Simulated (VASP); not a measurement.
A run of VASP 6.6.1:

Contents of INCAR:

```
SYSTEM = ScInSbP3
PREC     = Accurate       ! precision mode
ENCUT    = 520            ! plane-wave cutoff, eV
EDIFF    = 1E-7           ! SCF threshold, eV
ISMEAR   = 0              ! smearing method
SIGMA    = 0.1            ! smearing width, eV
LREAL    = .False.        ! projectors in reciprocal space
LASPH    = .True.         ! aspherical terms in the spheres
NELM     = 100            ! most SCF steps
ALGO     = Fast           ! electronic algorithm
ISIF     = 2              ! what is computed and relaxed
LWAVE    = .False.        ! write WAVECAR
LCHARG   = .False.        ! write CHGCAR
GGA      = PE             ! functional
NBANDS   = 31             ! bands
```

File KPOINTS:

```
regular mesh
0
Gamma
  8 8 8
  0 0 0
```

Contents of POSCAR:

```
ScInSbP3
1.0
    5.0001157126      0.0000000000      0.0000000000
    0.0000000000      5.0001157126      0.0000000000
    0.0000000000      0.0000000000      5.7614240873
Sc In Sb P
1 1 1 3
Direct
    0.0000000000      0.0000000000      0.0000000000
    0.5000000000      0.5000000000      0.5000000000
    0.0000000000      0.0000000000      0.5000000000
    0.0000000000      0.5000000000      0.0000000000
    0.5000000000      0.0000000000      0.0000000000
    0.5000000000      0.5000000000      0.0000000000
```

Potentials or basis: VASP PAW PBE potentials, release 64 (Sc_sv, In_d, Sb, P).

The run is started by

```console
$ cat potpaw_PBE.64/Sc_sv/POTCAR potpaw_PBE.64/In_d/POTCAR potpaw_PBE.64/Sb/POTCAR potpaw_PBE.64/P/POTCAR > POTCAR
$ mpirun -np 1 vasp_std > vasp.out
```

Hardware: 1 thread of Oxide Virtual Turin-like Processor, with other jobs on the host.

Question: Estimate the wall time of this run.

Answer: It took 9.6 min on 1 thread of Oxide Virtual Turin-like Processor, on a shared host, peak memory 0.48 GiB. Counts: scf iterations 25, k points 75.
